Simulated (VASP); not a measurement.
# SrBi2O6 (P1) in VASP: single point with PBE

Aim: the single point of SrBi2O6 with PBE.

Everything below comes from runs of VASP 6.6.1. Logs are shortened: lines on timing, memory, paths and dates and some standing lists are left out, and cuts for length are marked.

### 1 The cell of the first run

The typed cell holds 9 atoms: a = 5.651 Å, b = 5.569 Å, c = 5.419 Å, α = 90.95°, β = 90.33°, γ = 59.83°.

### 2 Single point, PBE

Input file INCAR:

```
SYSTEM = SrBi2O6
ALGO = Normal
EDIFF = 1E-6
ENCUT = 520
GGA = PE
GGA_COMPAT = .FALSE.
ISIF = 2
ISMEAR = 1
LASPH = .TRUE.
LCHARG = .FALSE.
LREAL = .FALSE.
LWAVE = .FALSE.
NBANDS = 48
NELM = 120
PREC = Accurate
SIGMA = 0.079
```

Input file KPOINTS:

```
k-points
0
G
  3 3 3
  0 0 0
```

Input file POSCAR:

```
SrBi2O6
1.0
    2.8392800000      4.8864120000     -0.0161820000
   -2.7564010000      4.8385620000     -0.0465560000
    0.0292740000     -0.0349100000      5.4184270000
Sr Bi O
1 2 6
Direct
    0.0154389028      0.9870775138      0.9812829836
    0.3125350155      0.3306042886      0.4903522840
    0.6808151721      0.6577980371      0.4885996243
    0.6556178724      0.3376076548      0.2862391374
    1.0247688495      0.6185999382      0.2376097986
    0.3763685310      0.9854251857      0.2505747241
    0.9722293298      0.3535335658      0.7241232047
    0.3310334541      0.6681504103      0.6815533722
    0.6131850336     -0.0049675519      0.7286135424
```

Potentials or basis: VASP PAW PBE potentials, release 64 (Sr_sv, Bi_d, O).

The run is started by

```bash
$ cat potpaw_PBE.64/Sr_sv/POTCAR potpaw_PBE.64/Bi_d/POTCAR potpaw_PBE.64/O/POTCAR > POTCAR
$ mpirun -np 1 vasp_std > vasp.out
```

OUTCAR:

```text
SYSTEM = SrBi2O6
   EDIFF = 1E-6
   ENCUT = 520
   GGA = PE
   ISIF = 2
   ISMEAR = 1
   LASPH = .TRUE.
   LREAL = .FALSE.
   NELM = 120
   PREC = Accurate

 ion  position               nearest neighbor table
   1  0.015  0.987  0.981-   8 2.39   7 2.40   5 2.48   6 2.50   4 2.57   9 2.63   2 4.10   2 4.12
                             2 4.13   3 4.16   3 4.20   3 4.21   3 4.22   2 4.23   3 4.26   3 4.27
   2  0.313  0.331  0.490-   5 2.13   6 2.18   8 2.18   9 2.22   4 2.26   7 2.26   3 3.09   3 3.25
                             3 3.39   1 4.10   1 4.12   1 4.13   1 4.23   1 4.35   1 4.40
   3  0.681  0.658  0.489-   7 2.11   9 2.14   4 2.14   6 2.20   8 2.22   5 2.30   2 3.09   2 3.25
                             2 3.39   1 4.16   1 4.20   1 4.21   1 4.22   1 4.26   1 4.27
   4  0.656  0.338  0.286-   3 2.14   2 2.26   1 2.57
   5  0.025  0.619  0.238-   2 2.13   3 2.30   1 2.48
   6  0.376  0.985  0.251-   2 2.18   3 2.20   1 2.50
   7  0.972  0.354  0.724-   3 2.11   2 2.26   1 2.40
   8  0.331  0.668  0.682-   2 2.18   3 2.22   1 2.39
   9  0.613  0.995  0.729-   3 2.14   2 2.22   1 2.63

  LATTYP: Found a triclinic cell.
 ALAT       =     5.5688056315
 B/A-ratio  =     1.0148391282
 C/A-ratio  =     0.9730306449
 COS(alpha) =     0.0057195083
 COS(beta)  =     0.0166316980
 COS(gamma) =     0.5026015671

  Lattice vectors:

 A1 = (  -2.7564010000,   4.8385620000,  -0.0465560000)
 A2 = (   2.8392800000,   4.8864120000,  -0.0161820000)
 A3 = (  -0.0292740000,   0.0349100000,  -5.4184270000)

Analysis of symmetry for initial positions (statically):
=====================================================================
 Subroutine PRICEL returns:
 Original cell was already a primitive cell.

 Routine SETGRP: Setting up the symmetry group for a
 triclinic supercell.

 Subroutine GETGRP returns: Found  1 space group operations
 (whereof  1 operations were pure point group operations)
 out of a pool of  2 trial point group operations.

The static configuration has the point symmetry C_1 .

Analysis of symmetry for dynamics (positions and initial velocities):
=====================================================================
 Subroutine PRICEL returns:
 Original cell was already a primitive cell.

 Routine SETGRP: Setting up the symmetry group for a
 triclinic supercell.

 Subroutine GETGRP returns: Found  1 space group operations
[... 111 lines left out ...]
   NFREE  =      0    steps in history (QN), initial steepest desc. (CG)
   ISIF   =      2    stress and relaxation
   ISYM   =      2    0-nonsym 1-usesym 2-fastsym
   POTIM  = 0.5000    time-step for ionic-motion
   TEBEG  =    0.0;   TEEND  =   0.0 temperature during run
   PSTRESS=    0.0 pullay stress
   NELECT =      76.0000    total number of electrons
   NUPDOWN=      -1.0000    fix difference up-down
   EMIN   =  10.00;   EMAX   =-10.00  energy-range for DOS
   EFERMI =   0.00;   METHOD = LEGACY
   ISMEAR =     1;   SIGMA  =   0.08  broadening in eV -4-tet -1-fermi 0-gaus
   EFERMI_NEDOS =   21; number of points for ismear=-14 and -15
   IALGO  =     38    algorithm
   IMIX   =      4    mixing-type and parameters
     AMIX     =   0.40;   BMIX     =  1.00
     AMIX_MAG =   1.60;   BMIX_MAG =  1.00
  volume/ion in A,a.u.               =      16.38       110.53
  Fermi-wavevector in a.u.,A,eV,Ry     =   1.312720  2.480681 23.446014  1.723233
  Thomas-Fermi vector in A             =   2.443093
   LORBIT       =      0    0 simple, 1 ext, 2 COOP (PROOUT), +10 PAW based schemes
   GGA     = PE    functional components
   LHFCALC =     F    Hartree Fock is set to
   AEXX    =    0.0000 exact exchange contribution
   IVDW    =     0    specifies the selected vdW correction
   LEPSILON=     F    determine dielectric tensor
   LRPA    =     F    only Hartree local field effects (RPA)
 non-spin polarized calculation
 Methfessel and Paxton  Order N= 1 SIGMA  =   0.08
  energy-cutoff  :      520.00
  volume of cell :      147.41
 maximum number of plane-waves:      3985
 NGX is ok and might be reduce to    42
   NGX = 21   NGY = 21   NGZ = 21

 number of electron      75.9999992 magnetization

 Free energy of the ion-electron system (eV)
  ---------------------------------------------------
  ext. energy  EPLUGINS =         0.00000000
  ---------------------------------------------------
  free energy    TOTEN  =       -50.68895110 eV

  energy without entropy =      -50.69398601  energy(sigma->0) =      -50.69062940

 E-fermi :   2.1995     XC(G=0):  -9.6600

 val. band max:        2.1642068026   @ k =  -0.0000   0.0000   0.3333
 cond. band min:       2.9918418952   @ k =   0.0000   0.0000   0.0000
 fundamental gap:      0.8276350926
 Fermi energy:         2.1995381602

 k-point     1 :       0.0000    0.0000    0.0000
  band No.  band energies     occupation
      1     -29.4086      2.00000
      2     -19.9605      2.00000
      3     -19.8247      2.00000
      4     -19.7827      2.00000
      5     -19.7155      2.00000
      6     -19.5999      2.00000
[... 703 lines left out ...]
     47      10.8052      0.00000
     48      11.0683      0.00000

------------------------ aborting loop because EDIFF is reached ----------------------------------------

  FORCE on cell =-STRESS in cart. coord.  units (eV):
  Direction    XX          YY          ZZ          XY          YZ          ZX
  --------------------------------------------------------------------------------------
  -------------------------------------------------------------------------------------
  Total        2.5335208     -2.9162523     -2.4078740      0.1053377      1.6495869      1.4124480
  in kB       27.5367779    -31.6966780    -26.1711263      1.1449126     17.9293218     15.3518644
  external PRESSURE =     -10.1103421 kB  Pullay stress =       0.0000000 kB

 VOLUME and BASIS-vectors are now :
 -----------------------------------------------------------------------------
  energy-cutoff  :      520.00
  volume of cell :      147.41
      direct lattice vectors                 reciprocal lattice vectors
     2.839280000  4.886412000 -0.016182000     0.177844601  0.101310408 -0.000308111
    -2.756401000  4.838562000 -0.046556000    -0.179610662  0.104369330  0.001642812
     0.029274000 -0.034910000  5.418427000    -0.001012115  0.001199319  0.184568602

 POSITION                                       TOTAL-FORCE (eV/Angst)
 -----------------------------------------------------------------------------------
     -2.64822      4.81722      5.27081        -0.346921     -0.292111      0.498730
     -0.00955      3.10971      2.63649         1.326407      1.532239     -0.135169
      0.13417      6.49248      2.60580        -1.265775     -1.488531     -0.889868
      0.93928      4.82716      1.52464        -0.433400     -0.178857      0.317587
     -1.62783      3.10587      1.25827        -0.216006     -1.339002      1.497511
     -1.64028      6.59839      1.30575         0.171627      0.670829      1.007708
      1.80715      6.43603      3.89142         0.089488      1.605125     -1.171108
     -0.88184      4.82666      3.65648         0.944857     -0.454721     -0.419209
     -0.98037      7.78536      3.89169        -0.270277     -0.054971     -0.706184
 -----------------------------------------------------------------------------------
    total drift:                                0.000937      0.000428      0.000044

  FREE ENERGIE OF THE ION-ELECTRON SYSTEM (eV)
  ---------------------------------------------------
  free  energy   TOTEN  =       -50.6889510970 eV

  energy  without entropy=      -50.6939860108  energy(sigma->0) =      -50.69062940
```

OSZICAR:

```text
N       E                     dE             d eps       ncg     rms          rms(c)
DAV:   1     0.919453139530E+03    0.91945E+03   -0.38846E+04  1352   0.179E+03
DAV:   2     0.744701681384E+02   -0.84498E+03   -0.80805E+03  1456   0.493E+02
DAV:   3    -0.527337519826E+02   -0.12720E+03   -0.12445E+03  1632   0.200E+02
DAV:   4    -0.594957616177E+02   -0.67620E+01   -0.67001E+01  1872   0.476E+01
DAV:   5    -0.598346595619E+02   -0.33890E+00   -0.33839E+00  2224   0.878E+00    0.245E+01
DAV:   6    -0.505219269694E+02    0.93127E+01   -0.37173E+01  2120   0.707E+01    0.145E+01
DAV:   7    -0.507154145491E+02   -0.19349E+00   -0.44732E+00  1536   0.102E+01    0.813E+00
DAV:   8    -0.507262818487E+02   -0.10867E-01   -0.85057E-01  1880   0.576E+00    0.153E+00
DAV:   9    -0.506876312733E+02    0.38651E-01   -0.15951E-01  2048   0.261E+00    0.671E-01
DAV:  10    -0.506876667044E+02   -0.35431E-04   -0.53685E-02  1984   0.121E+00    0.391E-01
DAV:  11    -0.506887934096E+02   -0.11267E-02   -0.68554E-03  1656   0.555E-01    0.169E-01
DAV:  12    -0.506888216909E+02   -0.28281E-04   -0.15637E-03  2144   0.258E-01    0.553E-02
DAV:  13    -0.506888856656E+02   -0.63975E-04   -0.27606E-04  1576   0.838E-02    0.282E-02
DAV:  14    -0.506889345834E+02   -0.48918E-04   -0.51452E-05  1688   0.416E-02    0.111E-02
DAV:  15    -0.506889494774E+02   -0.14894E-04   -0.18782E-05  1440   0.223E-02    0.484E-03
DAV:  16    -0.506889506656E+02   -0.11882E-05   -0.29711E-06  1312   0.102E-02    0.266E-03
DAV:  17    -0.506889510970E+02   -0.43134E-06   -0.75158E-07   976   0.533E-03
   1 F= -.50688951E+02 E0= -.50690629E+02  d E =0.503491E-02
```

Run time: 2.5 min. Hardware: 1 thread of Intel Xeon (Emerald Rapids), shared host; peak memory 0.3 GiB.

Results:

- Free energy: -50.6890 eV
- Pressure: -1.0 GPa
- Largest force: 2.147 eV/Å
- Band gap on the k mesh: 0.83 eV (least direct gap 0.98 eV)

Forces in eV/Å, atoms in the order of the input:
```
Sr  -0.347 -0.292  0.499
Bi   1.326  1.532 -0.135
Bi  -1.266 -1.489 -0.890
O   -0.433 -0.179  0.318
O   -0.216 -1.339  1.498
O    0.172  0.671  1.008
O    0.089  1.605 -1.171
O    0.945 -0.455 -0.419
O   -0.270 -0.055 -0.706
```

Caveat: the k points lie up to 0.43 Å⁻¹ apart; spin-orbit coupling is left out, which moves the levels of the heavy elements; forces of over 1 eV/Å act on the atoms, so gaps and moduli don't describe the material at rest. A k mesh can miss the band edges.
